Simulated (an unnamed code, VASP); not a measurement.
# SrCl2: VASP beside the unnamed code

INCAR

```
PREC     = Accurate       # precision mode
ENCUT    = 520            # plane-wave cutoff, eV
EDIFF    = 1E-7           # SCF threshold, eV
ISMEAR   = -1             # smearing method
SIGMA    = 0.02           # smearing width, eV
LREAL    = False          # projectors in reciprocal space
LASPH    = True           # aspherical terms in the spheres
NELM     = 80             # most SCF steps
ALGO     = Normal         # electronic algorithm
ISIF     = 2              # what is computed and relaxed
LWAVE    = False          # write WAVECAR
LCHARG   = False          # write CHGCAR
GGA      = PE             # functional
NBANDS   = 19             # bands
```

KPOINTS

```
Automatic mesh
0
Gamma
  6 6 6
```

Contents of POSCAR:

```
SrCl2
1.0
    0.0000000000      3.4976509413      3.4976509413
    3.4976509413      0.0000000000      3.4976509413
    3.4976509413      3.4976509413      0.0000000000
Sr Cl
1 2
Direct
    0.0000000000      0.0000000000      0.0000000000
    0.2500000000      0.2500000000      0.2500000000
    0.7500000000      0.7500000000      0.7500000000
```

Input for the unnamed code:

```yaml
crystal:
  lattice:
    - [0.0, 3.4976509413, 3.4976509413]
    - [3.4976509413, 0.0, 3.4976509413]
    - [3.4976509413, 3.4976509413, 0.0]
  atoms:
    - { symbol: Sr, position: [0.0, 0.0, 0.0] }
    - { symbol: Cl, position: [0.25, 0.25, 0.25] }
    - { symbol: Cl, position: [0.75, 0.75, 0.75] }
kpoints:
  mp_grid: { grid: [6, 6, 6] }
  band_path:
    path:
      - [0.0, 0.0, 0.0]
      - [0.5, 0.0, 0.5]
      - [0.625, 0.25, 0.625]
      - [0.375, 0.375, 0.75]
      - [0.5, 0.5, 0.5]
      - [0.5, 0.25, 0.75]
      - [0.0, 0.5, 0.5]
    npoints: 1
hamiltonian:
  xc: pbe
scf:
  occupations: { method: fermi_dirac, width: 0.02 }
  n_extra_bands: 4
output:
  forces: true
  stress: true
  eigenvalues: true
  write_density: true
  write_potential: true
  elf: true
  volumetric_format: npy
```

Alike in both runs: task single point; functional PBE; k mesh 6 × 6 × 6; occupations fermi-dirac, width 0.02 eV; no spin polarisation.

|  | VASP | unnamed code |
| --- | --- | --- |
| version | VASP 6.6.1 | unnamed code |
| potentials or method | VASP PAW PBE potentials, release 64 (Sr_sv, Cl) | plane waves, PAW |
| plane-wave cutoff (eV) | 520 | 420 |
| valence electrons in the cell | 24 | 24 |

The unnamed code gave:

* gap on the k mesh at the Fermi level (eV): 5.31
* pressure (GPa): 0.7

Problem. Which values does VASP return?

Solution. gap on the k mesh at the Fermi level (eV): 5.31; pressure (GPa): 0.8.

With one functional, cell and mesh, what is left measures potentials, basis and numerics.

Run times:

|  | VASP | unnamed code |
| --- | --- | --- |
| wall time | not given | 0.88 s |
| run on | 1 core | 4 threads |
| processor | AMD EPYC 7R13 | Arm Neoverse V1 |
| launch command | `mpirun -np 1 vasp_std > vasp.out` | `dft run input.yaml --threads 4 --pin off --max-ram 4608MiB --backend cpu --events-out ev --progress --plain --runs-dir out` |

Each run was timed once on a shared host, so it is rough. A time includes anything else that the run computed. The unnamed code was a development build.
